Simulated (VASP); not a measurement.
Input of a VASP 6.6.1 run:

The input INCAR:

```
SYSTEM = BaTiO3
  PREC = Accurate
  ENCUT = 520
  EDIFF = 1E-8
  ISMEAR = 0
  SIGMA = 0.01
  LREAL = .FALSE.
  LASPH = .TRUE.
  NELM = 100
  ALGO = Normal
  ISIF = 2
  LWAVE = .FALSE.
  LCHARG = .FALSE.
  GGA = PS
  IBRION = 8
  NSW = 1
  LEPSILON = .TRUE.
```

KPOINTS

```
Automatic mesh
0
G
  6 6 6
  0 0 0
```

Contents of POSCAR:

```
BaTiO3
1.0
    3.9699011555      0.0000000000      0.0000000000
    0.0000000000      3.9699011555      0.0000000000
    0.0000000000      0.0000000000      3.9699011555
Ba Ti O
1 1 3
Direct
    0.5000000000      0.5000000000      0.5000000000
    0.0000000000      0.0000000000      0.0000000000
    0.5000000000      0.0000000000      0.0000000000
    0.0000000000      0.5000000000      0.0000000000
    0.0000000000      0.0000000000      0.5000000000
```

Potentials or basis: VASP PAW PBE potentials, release 64 (Ba_sv, Ti_sv, O).

The run is started by

```sh
$ cat potpaw_PBE.64/Ba_sv/POTCAR potpaw_PBE.64/Ti_sv/POTCAR potpaw_PBE.64/O/POTCAR > POTCAR
$ mpirun -np 1 vasp_std > vasp.out
```

Question: Estimate the electronic dielectric tensor (diagonal).

Answer: 6.85.

Question: What does it give for the Born charges (mean of the diagonal)?

Answer: Ba +2.76; Ti +7.45; O -3.41 e.

Question: Predict the highest phonon frequency at Γ, LO-TO splitting left out.

Answer: 471 cm⁻¹.

Born effective charge tensors (e):
atom 1, Ba
```
2.76 0.00 0.00
0.00 2.76 0.00
0.00 0.00 2.76
```
atom 2, Ti
```
7.45 0.00 0.00
0.00 7.45 0.00
0.00 0.00 7.45
```
atom 3, O
```
-5.89  0.00  0.00
 0.00 -2.16  0.00
 0.00  0.00 -2.16
```
atom 4, O
```
-2.16  0.00  0.00
 0.00 -5.89  0.00
 0.00  0.00 -2.16
```
atom 5, O
```
-2.16  0.00  0.00
 0.00 -2.16  0.00
 0.00  0.00 -5.89
```

Caveat: the cell stands under pressure or tension, which shifts response properties; some modes are imaginary.

The PBEsol phonon run behind this took 15 min (wall time) on one MPI rank of Intel Xeon Platinum 8559C (Emerald Rapids). The host was shared with other jobs, which can slow a run.
